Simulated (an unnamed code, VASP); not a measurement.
**AlRu in VASP and in the unnamed code**

```xyz
4
Lattice="-2.9764 0.0000 -2.9764 0.0000 -2.9764 -2.9764 -2.9764 -2.9764 0.0000" Properties=species:S:1:pos:R:3 pbc="T T T"
Al    0.0000    0.0000    0.0000
Al   -2.9764   -2.9764   -2.9764
Ru   -1.3757   -1.4882   -1.4882
Ru   -4.5771   -4.4646   -4.4646
```

Change from the starting cell: mode 4 (187.9 1/cm) frozen in, largest displacement +0.113 Å.

Alike in both runs: task single point; functional PBEsol; k mesh 18 × 18 × 18; occupations gaussian, width 0.15 eV; no spin polarisation.

|  | VASP | unnamed code |
| --- | --- | --- |
| version | VASP 6.6.1 | unnamed code |
| potentials or method | VASP PAW PBE potentials, release 64 (Al, Ru_pv) | scalar-relativistic, plane waves, PAW |
| plane-wave cutoff (eV) | 520 | 420 |
| valence electrons in the cell | 34 | 38 |

|  | VASP | unnamed code | unnamed code less VASP |
| --- | --- | --- | --- |
| gap on the k mesh at the Fermi level (eV) | none | none | - |
| pressure (GPa) | 2.2 | 2.1 | -0.10 |
| traceless stress, the component that is largest in VASP (GPa) | 1.06 | 1.07 | +0.006 |
| rms of the force components (eV/Å) | 0.622 | 0.618 | -0.0036 |

VASP's potentials were made for PBE, not for PBEsol. Atom by atom the forces differ by 0.004 eV/Å (rms over components). A gap of «none» marks a metal or a gap that the smearing closes. VASP's potentials hold 34 valence electrons a cell and the unnamed code's 38, so a difference there can come from the potentials and not from the codes.

Cost of the runs:

- unnamed code: 11 s of wall time on 2 threads of an Intel Xeon Platinum 8259CL (Skylake/Cascade Lake), started by `dft run input.yaml --threads 2 --pin off --max-ram 5120MiB --backend cpu --events-out ev --progress --plain --runs-dir out`.

Each time is that of a single run on a shared host, so it is rough. A run may also have computed things that aren't shown. The unnamed code was a development build. These times show the scale of the cost.
